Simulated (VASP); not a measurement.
# BaTiO3 (Pm-3m) in VASP: further runs

The runs below take BaTiO3 through single point, with LDA.

All numbers are computed with VASP 6.6.1; they aren't measurements. Logs are shortened: lines on timing, memory, paths and dates and some standing lists are left out, and cuts for length are marked.

## (1) The cell of the first run

The structure is cubic, space group Pm-3m (No. 221). The conventional cell has a = 3.935 Å, b = 3.935 Å, c = 3.935 Å, α = 90.00°, β = 90.00°, γ = 90.00°. Within 3.7 Å of Ba (site symmetry m-3m) lie 12 O at 2.78 Å and 8 Ti at 3.41 Å. Within 2.6 Å of O (site symmetry 4/mmm) lie 2 Ti at 1.97 Å. Within 2.6 Å of Ti (site symmetry m-3m) lie 6 O at 1.97 Å.

## (2) Single point, LDA

Input file INCAR:

```
PREC     = Accurate       # precision mode
ENCUT    = 600            # plane-wave cutoff, eV
EDIFF    = 1E-6           # SCF threshold, eV
ISMEAR   = 0              # smearing method
SIGMA    = 0.1            # smearing width, eV
LREAL    = F              # projectors in reciprocal space
LASPH    = T              # aspherical terms in the spheres
NELM     = 120            # most SCF steps
ALGO     = Normal         # electronic algorithm
ISIF     = 2              # what is computed and relaxed
LWAVE    = F              # write WAVECAR
LCHARG   = F              # write CHGCAR
GGA      = CA             # functional
NBANDS   = 28             # bands
GGA_COMPAT= F
```

Input file KPOINTS:

```
Automatic mesh
0
Gamma
  4 4 4
```

Input file POSCAR:

```
BaTiO3
1.0
    3.9351221488      0.0000000000      0.0000000000
    0.0000000000      3.9351221488      0.0000000000
    0.0000000000      0.0000000000      3.9351221488
Ba O Ti
1 3 1
Direct
    0.0000000000      0.0000000000      0.0000000000
    0.5000000000      0.5000000000      0.0000000000
    0.0000000000      0.5000000000      0.5000000000
    0.5000000000      0.0000000000      0.5000000000
    0.5000000000      0.5000000000      0.5000000000
```

Potentials or basis: VASP PAW LDA potentials, release 64 (Ba_sv, O, Ti_sv).

Launch:

```bash
cat potpaw_LDA.64/Ba_sv/POTCAR potpaw_LDA.64/O/POTCAR potpaw_LDA.64/Ti_sv/POTCAR > POTCAR
mpirun -np 1 vasp_std > vasp.out
```

OUTCAR:

```text
PREC = Accurate
   ENCUT = 600
   EDIFF = 1E-6
   ISMEAR = 0
   LREAL = F
   LASPH = T
   NELM = 120
   ISIF = 2
   GGA = CA

 ion  position               nearest neighbor table
   1  0.000  0.000  0.000-   2 2.78   3 2.78   4 2.78   3 2.78   4 2.78   2 2.78   3 2.78   3 2.78
                             2 2.78   4 2.78   4 2.78   2 2.78   5 3.41   5 3.41   5 3.41   5 3.41
   2  0.500  0.500  0.000-   5 1.97   5 1.97   1 2.78   1 2.78   1 2.78   1 2.78
   3  0.000  0.500  0.500-   5 1.97   5 1.97   1 2.78   1 2.78   1 2.78   1 2.78
   4  0.500  0.000  0.500-   5 1.97   5 1.97   1 2.78   1 2.78   1 2.78   1 2.78
   5  0.500  0.500  0.500-   2 1.97   3 1.97   4 1.97   2 1.97   4 1.97   3 1.97   1 3.41   1 3.41
                             1 3.41   1 3.41   1 3.41   1 3.41   1 3.41   1 3.41

  LATTYP: Found a simple cubic cell.
 ALAT       =     3.9351221488

  Lattice vectors:

 A1 = (   3.9351221488,   0.0000000000,   0.0000000000)
 A2 = (   0.0000000000,   3.9351221488,   0.0000000000)
 A3 = (   0.0000000000,   0.0000000000,   3.9351221488)

Analysis of symmetry for initial positions (statically):
=====================================================================
 Subroutine PRICEL returns:
 Original cell was already a primitive cell.

 Routine SETGRP: Setting up the symmetry group for a
 simple cubic supercell.

 Subroutine GETGRP returns: Found 48 space group operations
 (whereof 48 operations were pure point group operations)
 out of a pool of 48 trial point group operations.

The static configuration has the point symmetry O_h .

Analysis of symmetry for dynamics (positions and initial velocities):
=====================================================================
 Subroutine PRICEL returns:
 Original cell was already a primitive cell.

 Routine SETGRP: Setting up the symmetry group for a
 simple cubic supercell.

 Subroutine GETGRP returns: Found 48 space group operations
 (whereof 48 operations were pure point group operations)
 out of a pool of 48 trial point group operations.

The dynamic configuration has the point symmetry O_h .

 Subroutine INISYM returns: Found 48 space group operations
 (whereof 48 operations are pure point group operations),
 and found     1 'primitive' translations

----------------------------------------------------------------------------------------

                                     Primitive cell
[... 82 lines left out ...]
   EDIFF  = 0.1E-05   stopping-criterion for ELM
   LREAL  =      F    real-space projection
   EDIFFG = 0.1E-04   stopping-criterion for IOM
   NSW    =      0    number of steps for IOM
   IBRION =     -1    ionic relax: 0-MD 1-quasi-New 2-CG
   NFREE  =      0    steps in history (QN), initial steepest desc. (CG)
   ISIF   =      2    stress and relaxation
   ISYM   =      2    0-nonsym 1-usesym 2-fastsym
   POTIM  = 0.5000    time-step for ionic-motion
   TEBEG  =    0.0;   TEEND  =   0.0 temperature during run
   PSTRESS=    0.0 pullay stress
   NELECT =      40.0000    total number of electrons
   NUPDOWN=      -1.0000    fix difference up-down
   EMIN   =  10.00;   EMAX   =-10.00  energy-range for DOS
   EFERMI =   0.00;   METHOD = LEGACY
   ISMEAR =     0;   SIGMA  =   0.10  broadening in eV -4-tet -1-fermi 0-gaus
   EFERMI_NEDOS =   21; number of points for ismear=-14 and -15
   IALGO  =     38    algorithm
   IMIX   =      4    mixing-type and parameters
     AMIX     =   0.40;   BMIX     =  1.00
     AMIX_MAG =   1.60;   BMIX_MAG =  1.00
  volume/ion in A,a.u.               =      12.19        82.24
  Fermi-wavevector in a.u.,A,eV,Ry     =   1.422776  2.688657 27.542169  2.024292
  Thomas-Fermi vector in A             =   2.543444
   LORBIT       =      0    0 simple, 1 ext, 2 COOP (PROOUT), +10 PAW based schemes
   GGA     = CA    functional components
   LHFCALC =     F    Hartree Fock is set to
   AEXX    =    0.0000 exact exchange contribution
   IVDW    =     0    specifies the selected vdW correction
   LEPSILON=     F    determine dielectric tensor
   LRPA    =     F    only Hartree local field effects (RPA)
 non-spin polarized calculation
 Gauss-broadening in eV      SIGMA  =   0.10
  energy-cutoff  :      600.00
  volume of cell :       60.94
 maximum number of plane-waves:      2048
 NGX is ok and might be reduce to    32
   NGX = 15   NGY = 15   NGZ = 15

 number of electron      39.9999974 magnetization

 Free energy of the ion-electron system (eV)
  ---------------------------------------------------
  ext. energy  EPLUGINS =         0.00000000
  ---------------------------------------------------
  free energy    TOTEN  =       -44.13835709 eV

  energy without entropy =      -44.13835709  energy(sigma->0) =      -44.13835709

 E-fermi :   4.4628     XC(G=0): -11.9998

 val. band max:        3.9363481101   @ k =   0.5000   0.5000   0.5000
 cond. band min:       5.6678126151   @ k =   0.0000   0.0000   0.0000
 fundamental gap:      1.7314645050
 Fermi energy:         4.4627825550

 k-point     1 :       0.0000    0.0000    0.0000
  band No.  band energies     occupation
      1     -51.7619      2.00000
      2     -28.4070      2.00000
      3     -28.4070      2.00000
      4     -28.4070      2.00000
      5     -20.6232      2.00000
      6     -12.7564      2.00000
[... 299 lines left out ...]
     27      12.1851      0.00000
     28      12.1851      0.00000

------------------------ aborting loop because EDIFF is reached ----------------------------------------

  FORCE on cell =-STRESS in cart. coord.  units (eV):
  Direction    XX          YY          ZZ          XY          YZ          ZX
  --------------------------------------------------------------------------------------
  -------------------------------------------------------------------------------------
  Total        0.8870979      0.8870979      0.8870979      0.0000000      0.0000000     -0.0000000
  in kB       23.3242389     23.3242389     23.3242389      0.0000000      0.0000000     -0.0000000
  external PRESSURE =      23.3242389 kB  Pullay stress =       0.0000000 kB

 VOLUME and BASIS-vectors are now :
 -----------------------------------------------------------------------------
  energy-cutoff  :      600.00
  volume of cell :       60.94
      direct lattice vectors                 reciprocal lattice vectors
     3.935122149  0.000000000  0.000000000     0.254121718  0.000000000  0.000000000
     0.000000000  3.935122149  0.000000000     0.000000000  0.254121718  0.000000000
     0.000000000  0.000000000  3.935122149     0.000000000  0.000000000  0.254121718

 POSITION                                       TOTAL-FORCE (eV/Angst)
 -----------------------------------------------------------------------------------
      0.00000      0.00000      0.00000         0.000000      0.000000      0.000000
      1.96756      1.96756      0.00000         0.000000      0.000000      0.000000
      0.00000      1.96756      1.96756         0.000000      0.000000      0.000000
      1.96756      0.00000      1.96756         0.000000      0.000000      0.000000
      1.96756      1.96756      1.96756         0.000000      0.000000      0.000000
 -----------------------------------------------------------------------------------
    total drift:                                0.000000     -0.000000     -0.000000

  FREE ENERGIE OF THE ION-ELECTRON SYSTEM (eV)
  ---------------------------------------------------
  free  energy   TOTEN  =       -44.1383570935 eV

  energy  without entropy=      -44.1383570935  energy(sigma->0) =      -44.13835709
```

OSZICAR:

```text
N       E                     dE             d eps       ncg     rms          rms(c)
DAV:   1     0.463698268140E+03    0.46370E+03   -0.22942E+04   560   0.174E+03
DAV:   2    -0.323423485987E+01   -0.46693E+03   -0.44166E+03   628   0.466E+02
DAV:   3    -0.522715792856E+02   -0.49037E+02   -0.48512E+02   812   0.143E+02
DAV:   4    -0.545840326683E+02   -0.23125E+01   -0.23055E+01   772   0.269E+01
DAV:   5    -0.546681123009E+02   -0.84080E-01   -0.84054E-01   780   0.403E+00    0.237E+01
DAV:   6    -0.444598460635E+02    0.10208E+02   -0.55872E+01   752   0.670E+01    0.101E+01
DAV:   7    -0.442798620170E+02    0.17998E+00   -0.81638E+00   720   0.210E+01    0.681E+00
DAV:   8    -0.441563238918E+02    0.12354E+00   -0.11299E+00   692   0.967E+00    0.236E+00
DAV:   9    -0.441537161260E+02    0.26078E-02   -0.18526E-01   676   0.304E+00    0.106E+00
DAV:  10    -0.441406567516E+02    0.13059E-01   -0.74430E-02   684   0.236E+00    0.458E-01
DAV:  11    -0.441385812235E+02    0.20755E-02   -0.13692E-02   808   0.906E-01    0.112E-01
DAV:  12    -0.441385584852E+02    0.22738E-04   -0.37930E-03   704   0.583E-01    0.146E-01
DAV:  13    -0.441383591398E+02    0.19935E-03   -0.63803E-04   716   0.231E-01    0.196E-02
DAV:  14    -0.441383654851E+02   -0.63452E-05   -0.76000E-05   656   0.822E-02    0.311E-02
DAV:  15    -0.441383595260E+02    0.59590E-05   -0.10058E-05   708   0.286E-02    0.114E-02
DAV:  16    -0.441383570617E+02    0.24644E-05   -0.64203E-06   692   0.239E-02    0.233E-03
DAV:  17    -0.441383570935E+02   -0.31866E-07   -0.42718E-07   340   0.530E-03
   1 F= -.44138357E+02 E0= -.44138357E+02  d E =-.245472E-14
```

stdout:

```text
POSCAR found type information on POSCAR BaO Ti
 POSCAR found :  3 types and       5 ions
 scaLAPACK will be used
 LDA part: xc-table for (Slater(with rela. corr.)+CA(PZ))
 , standard interpolation
 POSCAR, INCAR and KPOINTS ok, starting setup
 FFT: planning ... GRIDC
 FFT: planning ... GRID_SOFT
 FFT: planning ... GRID
 WAVECAR not read
 entering main loop
```

Wall time 16 s (1 thread of AMD EPYC 7R43 (Zen 3), shared host); peak memory 0.13 GiB.

Results:

| Property | Result |
| --- | --- |
| Free energy | -44.1384 eV |
| Pressure | 2.3 GPa |
| Band gap on the k mesh | 1.73 eV (least direct gap 1.82 eV) |

Caveat: spin-orbit coupling is left out, which moves the levels of the heavy elements.

## (3) Single point, LDA

Input file INCAR:

```
ALGO = Normal ; EDIFF = 1E-6
ENCUT = 600 ; GGA = CA
GGA_COMPAT = False ; ISIF = 2
ISMEAR = 0 ; LASPH = True
LCHARG = False ; LREAL = False
LWAVE = False ; NBANDS = 28
NELM = 120 ; PREC = Accurate
SIGMA = 0.02
```

Input file KPOINTS:

```
k-points
0
Gamma
  8 8 8
```

POSCAR is that of step 2.

Potentials or basis: VASP PAW LDA potentials, release 64 (Ba_sv, O, Ti_sv).

Launch:

```bash
cat potpaw_LDA.64/Ba_sv/POTCAR potpaw_LDA.64/O/POTCAR potpaw_LDA.64/Ti_sv/POTCAR > POTCAR
mpirun -np 1 vasp_std > vasp.out
```

OUTCAR:

```text
EDIFF = 1E-6
   ENCUT = 600
   GGA = CA
   ISIF = 2
   ISMEAR = 0
   LASPH = True
   LREAL = False
   NELM = 120
   PREC = Accurate

 ion  position               nearest neighbor table
   1  0.000  0.000  0.000-   2 2.78   3 2.78   4 2.78   3 2.78   4 2.78   2 2.78   3 2.78   3 2.78
                             2 2.78   4 2.78   4 2.78   2 2.78   5 3.41   5 3.41   5 3.41   5 3.41
   2  0.500  0.500  0.000-   5 1.97   5 1.97   1 2.78   1 2.78   1 2.78   1 2.78
   3  0.000  0.500  0.500-   5 1.97   5 1.97   1 2.78   1 2.78   1 2.78   1 2.78
   4  0.500  0.000  0.500-   5 1.97   5 1.97   1 2.78   1 2.78   1 2.78   1 2.78
[... 951 lines left out ...]
  -------------------------------------------------------------------------------------
  Total        0.8606815      0.8606815      0.8606815     -0.0000000      0.0000000     -0.0000000
  in kB       22.6296802     22.6296802     22.6296802     -0.0000000      0.0000000     -0.0000000
  external PRESSURE =      22.6296802 kB  Pullay stress =       0.0000000 kB

 VOLUME and BASIS-vectors are now :
 -----------------------------------------------------------------------------
  energy-cutoff  :      600.00
  volume of cell :       60.94
      direct lattice vectors                 reciprocal lattice vectors
     3.935122149  0.000000000  0.000000000     0.254121718  0.000000000  0.000000000
     0.000000000  3.935122149  0.000000000     0.000000000  0.254121718  0.000000000
     0.000000000  0.000000000  3.935122149     0.000000000  0.000000000  0.254121718

 POSITION                                       TOTAL-FORCE (eV/Angst)
 -----------------------------------------------------------------------------------
      0.00000      0.00000      0.00000         0.000000      0.000000      0.000000
      1.96756      1.96756      0.00000         0.000000      0.000000      0.000000
      0.00000      1.96756      1.96756         0.000000      0.000000      0.000000
      1.96756      0.00000      1.96756         0.000000      0.000000      0.000000
      1.96756      1.96756      1.96756         0.000000      0.000000      0.000000
 -----------------------------------------------------------------------------------
    total drift:                                0.000000     -0.000000     -0.000000

  FREE ENERGIE OF THE ION-ELECTRON SYSTEM (eV)
  ---------------------------------------------------
  free  energy   TOTEN  =       -44.1568416946 eV

  energy  without entropy=      -44.1568416946  energy(sigma->0) =      -44.15684169
```

Run time: 52 s. Hardware: 1 thread of AMD EPYC 7R43 (Zen 3), shared host; peak memory 0.17 GiB.

Results:

```
Free energy            : -44.1568 eV
Pressure               : 2.3 GPa
Band gap on the k mesh : 1.75 eV (least direct gap 1.84 eV)
```

Caveat: spin-orbit coupling is left out, which moves the levels of the heavy elements. A k mesh can miss the band edges.

## (4) Single point, LDA

Input file INCAR:

```
SYSTEM = BaTiO3
  PREC = Accurate
  ENCUT = 600
  EDIFF = 1E-6
  ISMEAR = 0
  SIGMA = 0.02
  LREAL = .False.
  LASPH = .True.
  NELM = 120
  ALGO = Normal
  ISIF = 2
  LWAVE = .False.
  LCHARG = .False.
  GGA = CA
  NBANDS = 28
  GGA_COMPAT = .False.
```

Input file KPOINTS:

```
regular mesh
0
Gamma
  8 8 8
  0 0 0
```

POSCAR is that of step 3.

Launch:

```bash
cat potpaw_LDA.64/Ba_sv/POTCAR potpaw_LDA.64/O/POTCAR potpaw_LDA.64/Ti_sv/POTCAR > POTCAR
mpirun -np 1 vasp_std > vasp.out
```

Run time: 56 s. Hardware: 1 thread of AMD EPYC 7R43 (Zen 3), shared host; peak memory 0.17 GiB.

It converged, with:

```yaml
Free_energy: -44.1568 eV
Pressure: 2.3 GPa
Band_gap_on_the_k_mesh: 1.75 eV (least direct gap 1.84 eV)
```

Levels at points of the mesh, in eV from the valence-band top:
```
           k point  band 17  band 18  band 19  band 20  band 21  band 22  band 23  band 24
(0.00, 0.00, 0.00)    -1.20    -0.09    -0.09    -0.09     1.75     1.75     1.75     4.29
(0.50, 0.00, 0.00)    -1.92    -1.92    -0.72    -0.72     1.94     3.72     3.72     4.32
(0.50, 0.50, 0.00)    -1.71    -0.83    -0.83    -0.10     3.73     3.73     4.16     5.23
(0.50, 0.50, 0.50)    -2.38     0.00     0.00     0.00     4.47     4.47     4.47     6.89
```

Caveat: spin-orbit coupling is left out, which moves the levels of the heavy elements. A k mesh can miss the band edges.
